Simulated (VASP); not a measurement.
# Se (Fmmm) in VASP: single point with PBEsol

Aim: the single point of Se with PBEsol.

Everything below comes from runs of VASP 6.6.1. Logs are shortened: lines on timing, memory, paths and dates and some standing lists are left out, and cuts for length are marked.

### Step 1. The cell of the first run

It takes space group Fmmm (No. 69, orthorhombic). The conventional cell has a = 4.528 Å, b = 6.455 Å, c = 10.244 Å, α = 90.00°, β = 90.00°, γ = 90.00°. Within 2.4 Å of Se (site symmetry mm2) lie 1 Se at 1.78 Å.

### Step 2. Single point, PBEsol (O replaced by Se, lengths x 1.491, strained)

The input, INCAR:

```
ALGO = Normal ; EDIFF = 1E-7
ENCUT = 520 ; GGA = PS
ISIF = 2 ; ISMEAR = 0
LASPH = True ; LCHARG = True
LELF = True ; LREAL = False
LVHAR = True ; LWAVE = False
NBANDS = 13 ; NELM = 100
PREC = Accurate ; SIGMA = 0.1
```

The input, KPOINTS:

```
k-points
0
Gamma
  12 12 12
```

The input, POSCAR:

```
Se
1.0
    0.0000000000      3.2272867167      5.1219615071
    2.2637941295      0.0000000000      5.1219615071
    2.2637941295      3.2272867167      0.0000000000
Se
2
Direct
    0.0871000000      0.0871000000      0.9129000000
    0.9129000000      0.9129000000      0.0871000000
```

Potentials or basis: VASP PAW PBE potentials, release 64 (Se).

Started as:

```console
$ cat potpaw_PBE.64/Se/POTCAR > POTCAR
$ mpirun -np 1 vasp_std > vasp.out
```

OUTCAR:

```text
EDIFF = 1E-7
   ENCUT = 520
   GGA = PS
   ISIF = 2
   ISMEAR = 0
   LASPH = True
   LREAL = False
   NELM = 100
   PREC = Accurate

 ion  position               nearest neighbor table
   1  0.087  0.087  0.913-   2 1.78
   2  0.913  0.913  0.087-   1 1.78

  LATTYP: Found a face centered orthorhombic cell.
 ALAT       =     4.5275882590
 B/A-ratio  =     1.4256096324
 C/A-ratio  =     2.2625562282

  Lattice vectors:

 A1 = (   0.0000000000,   3.2272867167,   5.1219615071)
 A2 = (   2.2637941295,   0.0000000000,   5.1219615071)
 A3 = (   2.2637941295,   3.2272867167,   0.0000000000)

Analysis of symmetry for initial positions (statically):
=====================================================================
 Subroutine PRICEL returns:
 Original cell was already a primitive cell.

 Routine SETGRP: Setting up the symmetry group for a
 face centered orthorhombic supercell.

 Subroutine GETGRP returns: Found  8 space group operations
 (whereof  8 operations were pure point group operations)
 out of a pool of  8 trial point group operations.

The static configuration has the point symmetry D_2h.

Analysis of symmetry for dynamics (positions and initial velocities):
=====================================================================
 Subroutine PRICEL returns:
 Original cell was already a primitive cell.

 Routine SETGRP: Setting up the symmetry group for a
 face centered orthorhombic supercell.

 Subroutine GETGRP returns: Found  8 space group operations
 (whereof  8 operations were pure point group operations)
 out of a pool of  8 trial point group operations.

The dynamic configuration has the point symmetry D_2h.

 Subroutine INISYM returns: Found  8 space group operations
 (whereof  8 operations are pure point group operations),
 and found     1 'primitive' translations

----------------------------------------------------------------------------------------

                                     Primitive cell

  volume of cell :      74.8412

  direct lattice vectors                    reciprocal lattice vectors
     0.000000000  3.227286717  5.121961507    -0.220868141  0.154928906  0.097618852
     2.263794129  0.000000000  5.121961507     0.220868141 -0.154928906  0.097618852
     2.263794129  3.227286717  0.000000000     0.220868141  0.154928906 -0.097618852

  length of vectors
     6.053913547  5.599933351  3.942098859     0.286906155  0.286906155  0.286906155

  position of ions in fractional coordinates (direct lattice)
     0.087100000  0.087100000  0.912900000
     0.912900000  0.912900000  0.087100000
[... 89 lines left out ...]
   NUPDOWN=      -1.0000    fix difference up-down
   EMIN   =  10.00;   EMAX   =-10.00  energy-range for DOS
   EFERMI =   0.00;   METHOD = LEGACY
   ISMEAR =     0;   SIGMA  =   0.10  broadening in eV -4-tet -1-fermi 0-gaus
   EFERMI_NEDOS =   21; number of points for ismear=-14 and -15
   IALGO  =     38    algorithm
   IMIX   =      4    mixing-type and parameters
     AMIX     =   0.40;   BMIX     =  1.00
     AMIX_MAG =   1.60;   BMIX_MAG =  1.00
  volume/ion in A,a.u.               =      37.42       252.53
  Fermi-wavevector in a.u.,A,eV,Ry     =   0.889382  1.680688 10.762212  0.791000
  Thomas-Fermi vector in A             =   2.010935
   LORBIT       =      0    0 simple, 1 ext, 2 COOP (PROOUT), +10 PAW based schemes
   GGA     = PS    functional components
   LHFCALC =     F    Hartree Fock is set to
   AEXX    =    0.0000 exact exchange contribution
   IVDW    =     0    specifies the selected vdW correction
   LEPSILON=     F    determine dielectric tensor
   LRPA    =     F    only Hartree local field effects (RPA)
 non-spin polarized calculation
 Gauss-broadening in eV      SIGMA  =   0.10
  energy-cutoff  :      520.00
  volume of cell :       74.84
 maximum number of plane-waves:      2033
 NGX is ok and might be reduce to    48

 number of electron      12.0000000 magnetization

 Free energy of the ion-electron system (eV)
  ---------------------------------------------------
  ext. energy  EPLUGINS =         0.00000000
  ---------------------------------------------------
  free energy    TOTEN  =        -3.52544775 eV

  energy without entropy =       -3.51759702  energy(sigma->0) =       -3.52152239

 E-fermi :   1.0676     XC(G=0):  -7.5127

 val. band max:        1.0657327051   @ k =   0.4167   0.1667   0.2500
 cond. band min:       1.0740757474   @ k =  -0.1667   0.0000   0.0833
 fundamental gap:      0.0083430423
 Fermi energy:         1.0676009062

 k-point     1 :       0.0000    0.0000    0.0000
  band No.  band energies     occupation
      1     -17.3385      2.00000
      2      -9.4134      2.00000
      3      -4.6051      2.00000
      4      -3.3112      2.00000
      5      -3.0958      2.00000
      6       1.5625      0.00000
      7       2.1043      0.00000
      8       4.2499      0.00000
      9       7.1096      0.00000
     10       7.3816      0.00000
     11       8.1392      0.00000
     12       9.6824      0.00000
     13      10.1818      0.00000
[... 354 lines left out ...]
  band No.  band energies     occupation
      1     -17.1931      2.00000
      2      -9.4299      2.00000
      3      -4.7807      2.00000
      4      -3.6265      2.00000
      5      -3.3066      2.00000
      6       0.1420      2.00000
      7       1.9027      0.00000
      8       5.5154      0.00000
      9       5.5935      0.00000
     10       7.8811      0.00000
     11       8.9567      0.00000
     12       9.5991      0.00000
     13      11.2432      0.00000

 [... further k-points ...]

------------------------ aborting loop because EDIFF is reached ----------------------------------------

  FORCE on cell =-STRESS in cart. coord.  units (eV):
  Direction    XX          YY          ZZ          XY          YZ          ZX
  --------------------------------------------------------------------------------------
  -------------------------------------------------------------------------------------
  Total       -1.8244736     -2.6827440     38.2474244      0.0000000      0.0000000      0.0000000
  in kB      -39.0577639    -57.4313512    818.7889845      0.0000000      0.0000000      0.0000000
  external PRESSURE =     240.7666231 kB  Pullay stress =       0.0000000 kB

 VOLUME and BASIS-vectors are now :
 -----------------------------------------------------------------------------
  energy-cutoff  :      520.00
  volume of cell :       74.84
      direct lattice vectors                 reciprocal lattice vectors
     0.000000000  3.227286717  5.121961507    -0.220868141  0.154928906  0.097618852
     2.263794129  0.000000000  5.121961507     0.220868141 -0.154928906  0.097618852
     2.263794129  3.227286717  0.000000000     0.220868141  0.154928906 -0.097618852

 POSITION                                       TOTAL-FORCE (eV/Angst)
 -----------------------------------------------------------------------------------
      2.26379      3.22729      0.89225         0.000000      0.000000     21.650743
      2.26379      3.22729      9.35168         0.000000      0.000000    -21.650743
 -----------------------------------------------------------------------------------
    total drift:                               -0.000000      0.000000     -0.000000

  FREE ENERGIE OF THE ION-ELECTRON SYSTEM (eV)
  ---------------------------------------------------
  free  energy   TOTEN  =        -3.5254477526 eV

  energy  without entropy=       -3.5175970178  energy(sigma->0) =       -3.52152239
```

Wall time 3.3 min (1 thread of AMD EPYC 9R45 (Zen 5), shared host); peak memory 0.36 GiB.

What came out:

```yaml
Free_energy: -3.5254 eV
Pressure: 24.1 GPa
Largest_force: 21.651 eV/Å
Band_gap_on_the_k_mesh: zero (bands 6 and 7 overlap by 1.51 eV)
```

Forces on the atoms (eV/Å):
```
Se    0.000   0.000  21.651
Se    0.000   0.000 -21.651
```

Caveat: the cell differs from its parent crystal (O replaced by Se, lengths x 1.491, strained); the stress differs along the axes, from -6 to 82 GPa; this functional lacks dispersion, which holds the molecules together, so the pressure and a relaxed volume are unreliable; the PAW data sets were made with another functional, which shifts forces and pressure a little; this functional lacks dispersion, which binds layers or chains, so the pressure and a relaxed spacing across them are unreliable.
